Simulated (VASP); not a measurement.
Crystal: Se.

```xyz
3
Lattice="4.3662 0.0000 0.0000 -2.1831 3.7812 0.0000 0.0000 0.0000 4.9536" Properties=species:S:1:pos:R:3 pbc="T T T"
Se    1.6910    2.9289    0.0000
Se   -0.4921    0.8523    3.3024
Se    0.9841    0.0000    1.6512
```

Base run:

- Program: VASP 6.6.1
- Functional: r2SCAN
- Potentials or basis: VASP PAW PBE potentials, release 64 (Se)
- Cutoff: 520 eV
- k mesh: 5 × 5 × 5
- Occupations: fermi-dirac, width 0.05 eV
- Spin: non-collinear spin, zero start, spin-orbit coupling
- Starting moments: [[0.0, 0.0, 0.0], [0.0, 0.0, 0.0], [0.0, 0.0, 0.0]] μB

Its results: pressure 1.4 GPa; net moment 0.00 μB per cell; largest force 0.071 eV/Å.

Question: The run is repeated on the same cell with these changes: functional from r2SCAN to PBEsol; k mesh from 5 × 5 × 5 to 7 × 7 × 6. What comes out?

Answer: Pressure 0.4 GPa; net moment 0.00 μB per cell; largest force 0.347 eV/Å.

Several settings changed at once.

Caveats: the PAW data sets were made with another functional, which shifts forces and pressure a little.

Cost: of two timed runs behind this (inputs of 3 atoms), the shorter took 3.8 min of wall time and the longer 4.9 min, on one MPI rank of Intel Xeon 6975P-C (Granite Rapids) or Intel Xeon Platinum 8259CL (Skylake/Cascade Lake). The hosts were shared with other jobs, which can slow a run.
